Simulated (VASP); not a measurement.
ZnSnN2, 4 atoms in the cell. Symmetry: R-3m, No. 166, trigonal system. The conventional cell has a = 3.215 Å, b = 3.215 Å, c = 15.343 Å, α = 90.00°, β = 90.00°, γ = 120.00°. Within 3.0 Å of Zn (site symmetry -3m) lie 6 N at 2.29 Å. Within 2.9 Å of Sn (site symmetry -3m) lie 6 N at 2.22 Å. Within 2.9 Å of N (site symmetry 3m) lie 3 Sn at 2.22 Å and 3 Zn at 2.29 Å.  This cell differs from its parent crystal: epitaxial xy strain +1.5%.

| Quantity | Value |
| --- | --- |
| Program | VASP 6.6.1 |
| Task | single point |
| Functional | r2SCAN |
| Potentials or basis | VASP PAW PBE potentials, release 64 (Zn, Sn_d, N) |
| Cutoff | 520 eV |
| k mesh | 10 × 10 × 10 |
| Occupations | gaussian, width 0.01 eV |
| Spin | no spin polarisation |
| Dipole correction | no |
| Further INCAR settings | ALGO = Normal; EDIFF = 1e-06; NBANDS = 26 |

Potentials or basis: VASP PAW PBE potentials, release 64 (Zn, Sn_d, N).

Launch:

```sh
$ cat potpaw_PBE.64/Zn/POTCAR potpaw_PBE.64/Sn_d/POTCAR potpaw_PBE.64/N/POTCAR > POTCAR
$ cp INCAR.step1 INCAR
$ mpirun -np 1 vasp_std > vasp.out
$ cp INCAR.step2 INCAR
$ mpirun -np 1 vasp_std > vasp.out
```

Hardware: 1 thread of Intel(R) Xeon(R) Platinum 8259CL CPU @ 2.50GHz (Skylake/Cascade Lake) (shared host).

**Question.** How long does it take, and how much memory?

**Answer.** Wall time 18 min on 1 thread of Intel(R) Xeon(R) Platinum 8259CL CPU @ 2.50GHz (Skylake/Cascade Lake) (shared host), peak memory 0.35 GiB. Counts: k points 116.
